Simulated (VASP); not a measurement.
# FeO (P-1) in VASP: single point with PBE+U

Aim: the single point of FeO with PBE+U.

Program: VASP 6.6.1. These are calculated values, not measurements. Logs are shortened: lines on timing, memory, paths and dates and some standing lists are left out, and cuts for length are marked.

## 1. The cell of the first run

The typed cell holds 4 atoms: a = 3.089 Å, b = 3.124 Å, c = 5.344 Å, α = 87.04°, β = 88.50°, γ = 60.44°.

## 2. Single point, PBE+U

INCAR reads:

```
SYSTEM = FeO
PREC = Accurate
ENCUT = 520
EDIFF = 1E-7
ISMEAR = 0
SIGMA = 0.02
LREAL = .FALSE.
LASPH = .TRUE.
NELM = 150
ALGO = Normal
ISIF = 2
LWAVE = .FALSE.
LCHARG = .FALSE.
LMAXMIX = 4
LDAU = .TRUE.
LDAUTYPE = 2
LDAUL = 2 -1
LDAUU = 5.3 0
LDAUJ = 0 0
LDAUPRINT = 1
GGA = PE
NBANDS = 22
```

KPOINTS reads:

```
Automatic mesh
0
G
  10 10 6
  0 0 0
```

POSCAR reads:

```
FeO
1.0
    3.0889798987      0.0000000000      0.0000000000
    1.5416174813      2.7176588678      0.0000000000
    0.1400207057      0.2375401729      5.3369497776
Fe O
2 2
Direct
    0.5000000000      0.5000000000      0.0000000000
    0.5000000000      0.5000000000      0.5000000000
    0.1637630000      0.1709330000      0.2557010000
    0.8362370000      0.8290670000      0.7442990000
```

Potentials or basis: VASP PAW PBE potentials, release 64 (Fe, O).

Run with:

```sh
$ cat potpaw_PBE.64/Fe/POTCAR potpaw_PBE.64/O/POTCAR > POTCAR
$ mpirun -np 1 vasp_std > vasp.out
```

OUTCAR:

```text
SYSTEM = FeO
   PREC = Accurate
   ENCUT = 520
   EDIFF = 1E-7
   ISMEAR = 0
   LREAL = .FALSE.
   LASPH = .TRUE.
   NELM = 150
   ISIF = 2
   GGA = PE

 ion  position               nearest neighbor table
   1  0.500  0.500  0.000-   3 2.20   4 2.20   3 2.25   4 2.25   4 2.33   3 2.33   2 2.67   2 2.67

   2  0.500  0.500  0.500-   3 2.19   4 2.19   3 2.21   4 2.21   3 2.26   4 2.26   1 2.67   1 2.67

   3  0.164  0.171  0.256-   2 2.19   1 2.20   2 2.21   1 2.25   2 2.26   1 2.33
   4  0.836  0.829  0.744-   2 2.19   1 2.20   2 2.21   1 2.25   2 2.26   1 2.33

  LATTYP: Found a triclinic cell.
 ALAT       =     3.1244606223
 B/A-ratio  =     0.9886442084
 C/A-ratio  =     1.7103970141
 COS(alpha) =     0.0262011454
 COS(beta)  =     0.0515897754
 COS(gamma) =     0.4934027558

  Lattice vectors:

 A1 = (  -1.5416174813,  -2.7176588678,   0.0000000000)
 A2 = (  -3.0889798987,   0.0000000000,   0.0000000000)
 A3 = (  -0.1400207057,  -0.2375401729,  -5.3369497776)

Analysis of symmetry for initial positions (statically):
=====================================================================
 Subroutine PRICEL returns:
 Original cell was already a primitive cell.

 Routine SETGRP: Setting up the symmetry group for a
 triclinic supercell.

 Subroutine GETGRP returns: Found  2 space group operations
 (whereof  2 operations were pure point group operations)
 out of a pool of  2 trial point group operations.

The static configuration has the point symmetry S_2 .

Analysis of symmetry for dynamics (positions and initial velocities):
=====================================================================
 Subroutine PRICEL returns:
 Original cell was already a primitive cell.

 Routine SETGRP: Setting up the symmetry group for a
 triclinic supercell.

 Subroutine GETGRP returns: Found  2 space group operations
 (whereof  2 operations were pure point group operations)
 out of a pool of  2 trial point group operations.

The dynamic configuration has the point symmetry S_2 .

 Subroutine INISYM returns: Found  2 space group operations
 (whereof  2 operations are pure point group operations),
 and found     1 'primitive' translations

----------------------------------------------------------------------------------------

                                     Primitive cell

  volume of cell :      44.8026

  direct lattice vectors                    reciprocal lattice vectors
     3.088979899  0.000000000  0.000000000     0.323731469 -0.183639712 -0.000319902
     1.541617481  2.717658868  0.000000000     0.000000000  0.367963769 -0.016377553
     0.140020706  0.237540173  5.336949778     0.000000000  0.000000000  0.187372946

  length of vectors
     3.088979899  3.124460622  5.344068119     0.372190422  0.368328060  0.187372946

  position of ions in fractional coordinates (direct lattice)
     0.500000000  0.500000000  0.000000000
     0.500000000  0.500000000  0.500000000
     0.163763000  0.170933000  0.255701000
     0.836237000  0.829067000  0.744299000

  ion indices of the primitive-cell ions
   primitive index   ion index
                 1           1
                 2           2
                 3           3
                 4           4

----------------------------------------------------------------------------------------

 KPOINTS: Automatic mesh

Automatic generation of k-mesh.
 Grid dimensions read from file:
 generate k-points for:   10   10    6

 Generating k-lattice:

  Cartesian coordinates                     Fractional coordinates (reciprocal lattice)
     0.032373147 -0.018363971 -0.000031990     0.100000000  0.000000000  0.000000000
     0.000000000  0.036796377 -0.001637755     0.000000000  0.100000000  0.000000000
     0.000000000  0.000000000  0.031228824     0.000000000  0.000000000  0.166666667

  Length of vectors
     0.037219042  0.036832806  0.031228824

  Shift w.r.t. Gamma in fractional coordinates (k-lattice)
     0.000000000  0.000000000  0.000000000

 Subroutine IBZKPT returns following result:
[... 50 lines left out ...]
   LREAL  =      F    real-space projection
   EDIFFG = 0.1E-05   stopping-criterion for IOM
   NSW    =      0    number of steps for IOM
   IBRION =     -1    ionic relax: 0-MD 1-quasi-New 2-CG
   NFREE  =      0    steps in history (QN), initial steepest desc. (CG)
   ISIF   =      2    stress and relaxation
   ISYM   =      2    0-nonsym 1-usesym 2-fastsym
   POTIM  = 0.5000    time-step for ionic-motion
   TEBEG  =    0.0;   TEEND  =   0.0 temperature during run
   PSTRESS=    0.0 pullay stress
   NELECT =      28.0000    total number of electrons
   NUPDOWN=      -1.0000    fix difference up-down
   EMIN   =  10.00;   EMAX   =-10.00  energy-range for DOS
   EFERMI =   0.00;   METHOD = LEGACY
   ISMEAR =     0;   SIGMA  =   0.02  broadening in eV -4-tet -1-fermi 0-gaus
   EFERMI_NEDOS =   21; number of points for ismear=-14 and -15
   IALGO  =     38    algorithm
   IMIX   =      4    mixing-type and parameters
     AMIX     =   0.40;   BMIX     =  1.00
     AMIX_MAG =   1.60;   BMIX_MAG =  1.00
  volume/ion in A,a.u.               =      11.20        75.59
  Fermi-wavevector in a.u.,A,eV,Ry     =   1.399673  2.644998 26.654948  1.959083
  Thomas-Fermi vector in A             =   2.522709
   LORBIT       =      0    0 simple, 1 ext, 2 COOP (PROOUT), +10 PAW based schemes
 LDA+U is selected, type is set to LDAUTYPE =  2
   angular momentum for each species LDAUL =     2   -1
   U (eV)           for each species LDAUU =   5.3  0.0
   J (eV)           for each species LDAUJ =   0.0  0.0
   GGA     = PE    functional components
   LHFCALC =     F    Hartree Fock is set to
   AEXX    =    0.0000 exact exchange contribution
   IVDW    =     0    specifies the selected vdW correction
   LEPSILON=     F    determine dielectric tensor
   LRPA    =     F    only Hartree local field effects (RPA)
 non-spin polarized calculation
 Gauss-broadening in eV      SIGMA  =   0.02
  energy-cutoff  :      520.00
  volume of cell :       44.80
 maximum number of plane-waves:      1224
   NGX = 11   NGY = 11   NGZ = 19

atom =   1  type =  1  l = 2

 onsite density matrix

spin component  1

  0.7145 -0.0065 -0.0089  0.3822  0.0132
 -0.0065  0.4048  0.0278 -0.0079  0.4111
 -0.0089  0.0278  0.9636  0.0137 -0.0213
  0.3822 -0.0079  0.0137  0.3701 -0.0076
  0.0132  0.4111 -0.0213 -0.0076  0.6589

spin component  2

  0.7145 -0.0065 -0.0089  0.3822  0.0132
 -0.0065  0.4048  0.0278 -0.0079  0.4111
 -0.0089  0.0278  0.9636  0.0137 -0.0213
  0.3822 -0.0079  0.0137  0.3701 -0.0076
  0.0132  0.4111 -0.0213 -0.0076  0.6589

 occupancies and eigenvectors

  o =  0.0990  v = -0.1210 -0.7857  0.0358  0.1623  0.5834  0.0000  0.0000  0.0000  0.0000  0.0000      0.0000  0.0000  0.0000  0.0000  0.0000  0.0000  0.0000  0.0000  0.0000  0.0000
  o =  0.0990  v =  0.0000  0.0000  0.0000  0.0000  0.0000 -0.1210 -0.7857  0.0358  0.1623  0.5834      0.0000  0.0000  0.0000  0.0000  0.0000  0.0000  0.0000  0.0000  0.0000  0.0000
  o =  0.1236  v =  0.5290 -0.1706  0.0274 -0.8239  0.1075  0.0000  0.0000  0.0000  0.0000  0.0000      0.0000  0.0000  0.0000  0.0000  0.0000  0.0000  0.0000  0.0000  0.0000  0.0000
  o =  0.1236  v =  0.0000  0.0000  0.0000  0.0000  0.0000  0.5290 -0.1706  0.0274 -0.8239  0.1075      0.0000  0.0000  0.0000  0.0000  0.0000  0.0000  0.0000  0.0000  0.0000  0.0000
  o =  0.9614  v =  0.7531  0.2327  0.2007  0.4841  0.3226  0.0000  0.0000  0.0000  0.0000  0.0000      0.0000  0.0000  0.0000  0.0000  0.0000  0.0000  0.0000  0.0000  0.0000  0.0000
  o =  0.9614  v =  0.0000  0.0000  0.0000  0.0000  0.0000  0.7531  0.2327  0.2007  0.4841  0.3226      0.0000  0.0000  0.0000  0.0000  0.0000  0.0000  0.0000  0.0000  0.0000  0.0000
  o =  0.9622  v =  0.0000  0.0000  0.0000  0.0000  0.0000  0.3597 -0.5331 -0.1956  0.2436 -0.6991      0.0000  0.0000  0.0000  0.0000  0.0000  0.0000  0.0000  0.0000  0.0000  0.0000
  o =  0.9622  v =  0.3597 -0.5331 -0.1956  0.2436 -0.6991  0.0000  0.0000  0.0000  0.0000  0.0000      0.0000  0.0000  0.0000  0.0000  0.0000  0.0000  0.0000  0.0000  0.0000  0.0000
  o =  0.9656  v =  0.0948  0.1232 -0.9589  0.0341  0.2350  0.0000  0.0000  0.0000  0.0000  0.0000      0.0000  0.0000  0.0000  0.0000  0.0000  0.0000  0.0000  0.0000  0.0000  0.0000
  o =  0.9656  v =  0.0000  0.0000  0.0000  0.0000  0.0000  0.0948  0.1232 -0.9589  0.0341  0.2350      0.0000  0.0000  0.0000  0.0000  0.0000  0.0000  0.0000  0.0000  0.0000  0.0000

atom =   2  type =  1  l = 2

 onsite density matrix

spin component  1

  0.6630 -0.0079  0.0113 -0.4062 -0.0155
 -0.0079  0.3795  0.0184  0.0113 -0.3880
  0.0113  0.0184  0.9637  0.0139  0.0130
 -0.4062  0.0113  0.0139  0.4110 -0.0066
 -0.0155 -0.3880  0.0130 -0.0066  0.7040

spin component  2

  0.6630 -0.0079  0.0113 -0.4062 -0.0155
 -0.0079  0.3795  0.0184  0.0113 -0.3880
  0.0113  0.0184  0.9637  0.0139  0.0130
 -0.4062  0.0113  0.0139  0.4110 -0.0066
 -0.0155 -0.3880  0.0130 -0.0066  0.7040

 occupancies and eigenvectors

  o =  0.1090  v =  0.5507  0.3190 -0.0296  0.7353  0.2312  0.0000  0.0000  0.0000  0.0000  0.0000      0.0000  0.0000  0.0000  0.0000  0.0000  0.0000  0.0000  0.0000  0.0000  0.0000
  o =  0.1090  v =  0.0000  0.0000  0.0000  0.0000  0.0000  0.5507  0.3190 -0.0296  0.7353  0.2312      0.0000  0.0000  0.0000  0.0000  0.0000  0.0000  0.0000  0.0000  0.0000  0.0000
  o =  0.1224  v = -0.2201  0.7685 -0.0162 -0.3275  0.5034  0.0000  0.0000  0.0000  0.0000  0.0000      0.0000  0.0000  0.0000  0.0000  0.0000  0.0000  0.0000  0.0000  0.0000  0.0000
  o =  0.1224  v =  0.0000  0.0000  0.0000  0.0000  0.0000 -0.2201  0.7685 -0.0162 -0.3275  0.5034      0.0000  0.0000  0.0000  0.0000  0.0000  0.0000  0.0000  0.0000  0.0000  0.0000
  o =  0.9625  v =  0.0000  0.0000  0.0000  0.0000  0.0000  0.2176  0.5310  0.0947 -0.1375 -0.8018      0.0000  0.0000  0.0000  0.0000  0.0000  0.0000  0.0000  0.0000  0.0000  0.0000
  o =  0.9625  v =  0.2176  0.5310  0.0947 -0.1375 -0.8018  0.0000  0.0000  0.0000  0.0000  0.0000      0.0000  0.0000  0.0000  0.0000  0.0000  0.0000  0.0000  0.0000  0.0000  0.0000
  o =  0.9626  v =  0.7598 -0.1484 -0.2071 -0.5700  0.1812  0.0000  0.0000  0.0000  0.0000  0.0000      0.0000  0.0000  0.0000  0.0000  0.0000  0.0000  0.0000  0.0000  0.0000  0.0000
  o =  0.9626  v =  0.0000  0.0000  0.0000  0.0000  0.0000  0.7598 -0.1484 -0.2071 -0.5700  0.1812      0.0000  0.0000  0.0000  0.0000  0.0000  0.0000  0.0000  0.0000  0.0000  0.0000
  o =  0.9648  v =  0.1536 -0.0608  0.9731 -0.0910  0.1320  0.0000  0.0000  0.0000  0.0000  0.0000      0.0000  0.0000  0.0000  0.0000  0.0000  0.0000  0.0000  0.0000  0.0000  0.0000
  o =  0.9648  v =  0.0000  0.0000  0.0000  0.0000  0.0000  0.1536 -0.0608  0.9731 -0.0910  0.1320      0.0000  0.0000  0.0000  0.0000  0.0000  0.0000  0.0000  0.0000  0.0000  0.0000

 number of electron      28.0000018 magnetization

 Free energy of the ion-electron system (eV)
  ---------------------------------------------------
  ext. energy  EPLUGINS =         0.00000000
  ---------------------------------------------------
  free energy    TOTEN  =       -21.66612018 eV

  energy without entropy =      -21.66612018  energy(sigma->0) =      -21.66612018

 E-fermi :   2.5125     XC(G=0): -11.4880

 val. band max:        2.3407471261   @ k =   0.0000   0.0000   0.0000
 cond. band min:       4.8292513388   @ k =   0.0000   0.0000   0.0000
 fundamental gap:      2.4885042127
 Fermi energy:         2.5124764684

 k-point     1 :       0.0000    0.0000    0.0000
  band No.  band energies     occupation
      1     -14.8933      2.00000
      2     -14.0859      2.00000
      3      -2.9400      2.00000
      4      -0.5251      2.00000
      5      -0.1453      2.00000
      6      -0.0473      2.00000
[... 589 lines left out ...]
     21      12.6362      0.00000
     22      13.8028      0.00000

 [... further k-points ...]

------------------------ aborting loop because EDIFF is reached ----------------------------------------

  FORCE on cell =-STRESS in cart. coord.  units (eV):
  Direction    XX          YY          ZZ          XY          YZ          ZX
  --------------------------------------------------------------------------------------
  -------------------------------------------------------------------------------------
  Total       -6.9486856     -7.3503836     -8.0061499      0.0379522     -0.4218910     -0.3261781
  in kB     -248.4906797   -262.8557302   -286.3064696      1.3572023    -15.0871677    -11.6643965
  external PRESSURE =    -265.8842932 kB  Pullay stress =       0.0000000 kB

 VOLUME and BASIS-vectors are now :
 -----------------------------------------------------------------------------
  energy-cutoff  :      520.00
  volume of cell :       44.80
      direct lattice vectors                 reciprocal lattice vectors
     3.088979899  0.000000000  0.000000000     0.323731469 -0.183639712 -0.000319902
     1.541617481  2.717658868  0.000000000     0.000000000  0.367963769 -0.016377553
     0.140020706  0.237540173  5.336949778     0.000000000  0.000000000  0.187372946

 POSITION                                       TOTAL-FORCE (eV/Angst)
 -----------------------------------------------------------------------------------
      2.31530      1.35883      0.00000         0.000000     -0.000000      0.000000
      2.38531      1.47760      2.66847         0.000000      0.000000      0.000000
      0.80518      0.52528      1.36466         0.009883     -0.002631     -0.262929
      3.96544      2.42992      3.97229        -0.009883      0.002631      0.262929
 -----------------------------------------------------------------------------------
    total drift:                                0.000000     -0.000000      0.000000

  FREE ENERGIE OF THE ION-ELECTRON SYSTEM (eV)
  ---------------------------------------------------
  free  energy   TOTEN  =       -21.6661201801 eV

  energy  without entropy=      -21.6661201801  energy(sigma->0) =      -21.66612018
```

It took 11 min on 1 thread of AMD EPYC 7R43 (Zen 3), shared host; peak memory 0.32 GiB.

Results:

- Free energy: -21.6661 eV
- Pressure: -26.6 GPa
- Largest force: 0.263 eV/Å
- Band gap on the k mesh: 2.49 eV

Forces in eV/Å, atoms in the order of the input:
```
Fe   0.000  0.000  0.000
Fe   0.000  0.000  0.000
O    0.010 -0.003 -0.263
O   -0.010  0.003  0.263
```

Eigenvalues of the final occupation matrices:
```
    site  spin  trace               eigenvalues
site 1 d     1   3.11  0.10 0.12 0.96 0.96 0.97
site 1 d     2   3.11  0.10 0.12 0.96 0.96 0.97
site 2 d     1   3.12  0.11 0.12 0.96 0.96 0.96
site 2 d     2   3.12  0.11 0.12 0.96 0.96 0.96
```

Caveat: the cell stands under tension; the run has no spin polarisation. A k mesh can miss the band edges.
